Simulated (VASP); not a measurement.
Write the native input for VASP 6.6.1 that does the following.

- Task: single point
- Functional: PBEsol
- Potentials or basis: VASP PAW PBE potentials, release 64 (Al)
- Cutoff: 520 eV
- k mesh: 14 × 14 × 14
- Occupations: gaussian, width 0.15 eV
- Spin: no spin polarisation
- Dipole correction: no
- Further INCAR settings: ALGO = Fast; EDIFF = 1e-07; NBANDS = 22

The structure of Al lies in POSCAR:

```
Al
1.0
   -3.2128780077     -3.2128780077      3.2128780077
    3.2128780077     -3.2128780077     -3.2128780077
    3.2128780077      3.2128780077      3.2128780077
Al
8
Direct
    0.4766564433      0.5000000000     -0.0233435567
    0.0000000000      0.5000000000      0.0000000000
    0.5000000000      0.0000000000      0.0000000000
    0.0000000000      0.0000000000      0.0000000000
    0.5000000000      0.5000000000      0.5000000000
    0.0000000000      0.5000000000      0.5000000000
    0.5000000000      0.0000000000      0.5000000000
    0.0000000000      0.0000000000      0.5000000000
```

This cell differs from its parent crystal: atom 1 (Al) moved by (+0.000, -0.150) A along [1 1 0] and z.

These files were run (other wordings do the same):

INCAR

```
PREC = Accurate ; ENCUT = 520
EDIFF = 1E-7 ; ISMEAR = 0
SIGMA = 0.15 ; LREAL = False
LASPH = True ; NELM = 60
ALGO = Fast ; ISIF = 2
LWAVE = False ; LCHARG = False
GGA = PS ; NBANDS = 22
```

KPOINTS

```
regular mesh
0
Gamma
  14 14 14
```

Potentials or basis: VASP PAW PBE potentials, release 64 (Al).

Command:

```sh
$ cat potpaw_PBE.64/Al/POTCAR > POTCAR
$ mpirun -np 1 vasp_std > vasp.out
```

It gave:

```
Pressure               : 0.2 GPa
Largest force          : 0.642 eV/Å
Band gap on the k mesh : zero (bands 12 and 13 overlap by 5.32 eV)
```

Caveat: the cell differs from its parent crystal (atom 1 (Al) moved by (+0.000, -0.150) A along [1 1 0] and z); the PAW data sets were made with another functional, which shifts forces and pressure a little.

Wall time 13 min on 1 thread of Intel(R) Xeon(R) Platinum 8488C (Sapphire Rapids), with other jobs on the host, peak memory 0.59 GiB.
